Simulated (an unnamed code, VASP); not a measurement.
## Two plane-wave programs on Ti3Al

INCAR

```
SYSTEM = Ti3Al
PREC = Accurate
ENCUT = 550
EDIFF = 1E-6
ISMEAR = 0
SIGMA = 0.15
LREAL = .FALSE.
LASPH = .TRUE.
NELM = 300
ALGO = All
ISIF = 2
LWAVE = .FALSE.
LCHARG = .TRUE.
GGA = PS
LVHAR = .TRUE.
NBANDS = 28
GGA_COMPAT = .FALSE.
ISEARCH = 1
KPAR = 4
```

KPOINTS

```
Automatic mesh
0
G
  15 15 6
  0 0 0
```

Contents of POSCAR:

```
Ti3Al
1.0
    2.9488768782      0.0000000000      0.0000000000
   -1.4744384391      2.5538022892      0.0000000000
    0.0000000000      0.0000000000      8.8103594491
Ti Al
3 1
Direct
    0.6666666667      0.3333333333      0.0000000000
    0.3333333333      0.6666666667      0.7566446634
    0.3333333333      0.6666666667      0.2433553366
    0.6666666667      0.3333333333      0.5000000000
```

Input for the unnamed code:

```yaml
crystal:
  lattice:
    - [2.9488768782, 0.0, 0.0]
    - [-1.4744384391, 2.5538022892, 0.0]
    - [0.0, 0.0, 8.8103594491]
  atoms:
    - { symbol: Ti, position: [0.6666666667, 0.3333333333, 0.0] }
    - { symbol: Ti, position: [0.3333333333, 0.6666666667, 0.7566446634] }
    - { symbol: Ti, position: [0.3333333333, 0.6666666667, 0.2433553366] }
    - { symbol: Al, position: [0.6666666667, 0.3333333333, 0.5] }
basis:
  ecutwfc: 520.0
kpoints:
  mp_grid: { grid: [15, 15, 6] }
hamiltonian:
  xc: pbesol
  pseudopotentials: { kind: paw, paw: { folder: soft_1 } }
scf:
  occupations: { method: gaussian, width: 0.15 }
output:
  forces: true
  stress: true
  eigenvalues: true
```

Alike in both runs: task single point; functional PBEsol; k mesh 15 × 15 × 6; occupations gaussian, width 0.15 eV; no spin polarisation.

```csv
,VASP,unnamed code
version,VASP 6.6.1,unnamed code
potentials or method,"VASP PAW PBE potentials, release 64 (Ti_sv, Al)","scalar-relativistic, plane waves, PAW"
plane-wave cutoff (eV),550,520
valence electrons in the cell,39,39
```

```tsv
	VASP	unnamed code	unnamed code less VASP
gap on the k mesh at the Fermi level (eV)	none	none	-
pressure (GPa)	0.7	0.8	+0.11
traceless stress, the component that is largest in VASP (GPa)	5.93	5.91	-0.021
rms of the force components (eV/Å)	0.159	0.165	+0.0062
```

VASP's potentials were made for PBE, not for PBEsol, and the unnamed code warns of the same on its side. Atom by atom the forces differ by 0.006 eV/Å (rms over components). A gap of «none» marks a metal or a gap that the smearing closes.

Run times:

|  | unnamed code | VASP |
| --- | --- | --- |
| wall time | 17 s | not given |
| run on | 2 threads | 4 cores (one MPI rank each) |
| processor | Arm Neoverse N1 | AMD EPYC 7R43 (Zen 3) |
| launch command | `dft run input.yaml --threads 2 --pin off --max-ram 4096MiB --backend cpu --events-out ev --progress --plain --runs-dir out` | `mpirun -np 4 vasp_std > vasp.out` |

Each run was timed once on a shared host, so it is rough. A run may also have computed things that aren't shown. The unnamed code was a development build. These times show the scale of the cost.
